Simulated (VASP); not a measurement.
A run of VASP 6.6.1 is set up as follows.

Contents of INCAR:

```
SYSTEM = NaBe2Se2
PREC     = Accurate       ! precision mode
ENCUT    = 600            ! plane-wave cutoff, eV
EDIFF    = 1E-6           ! SCF threshold, eV
ISMEAR   = -1             ! smearing method
SIGMA    = 0.05           ! smearing width, eV
LREAL    = .FALSE.        ! projectors in reciprocal space
LASPH    = .TRUE.         ! aspherical terms in the spheres
NELM     = 60             ! most SCF steps
ALGO     = Normal         ! electronic algorithm
ISIF     = 3              ! what is computed and relaxed
LWAVE    = .FALSE.        ! write WAVECAR
LCHARG   = .FALSE.        ! write CHGCAR
GGA      = RE             ! functional
IBRION   = 2              ! ionic algorithm
NSW      = 60             ! ionic steps
EDIFFG   = -0.01          ! ionic threshold
```

File KPOINTS:

```
regular mesh
0
G
  6 6 3
  0 0 0
```

File POSCAR:

```
NaBe2Se2
1.0
    3.6722800000      0.0000000000      0.0000000000
   -1.8361400000      3.1802800000      0.0000000000
    0.0000000000      0.0000000000      8.0111600000
Na Be Se
1 2 2
Direct
    0.0000000000      0.0000000000      0.5000000000
    0.3333300000      0.6666700000      0.1463900000
    0.3333300000      0.6666700000      0.8536100000
    0.6666700000      0.3333300000      0.2285200000
    0.6666700000      0.3333300000      0.7714800000
```

Potentials or basis: VASP PAW PBE potentials, release 64 (Na_pv, Be, Se).

Launch:

```sh
$ cat potpaw_PBE.64/Na_pv/POTCAR potpaw_PBE.64/Be/POTCAR potpaw_PBE.64/Se/POTCAR > POTCAR
$ mpirun -np 1 vasp_std > vasp.out
```

(1) What does it give for the relaxed volume?

(2) What does it give for the band gap on the k mesh?

(3) What does it give for the space group after relaxing (to 0.1 Å)?

Results:

(1) 19.30 Å³/atom.

(2) zero (an odd number of electrons rules out a gap without spin polarisation).

(3) P-6m2 (No. 187).

Caveat: the PAW data sets were made with another functional, which shifts forces and pressure a little.

Timing: the revPBE cell relaxation behind this (5 atoms in its input) took 2 min of wall time on one MPI rank of Intel Xeon Platinum 8488C (Sapphire Rapids). The host was shared, so the time is rough.
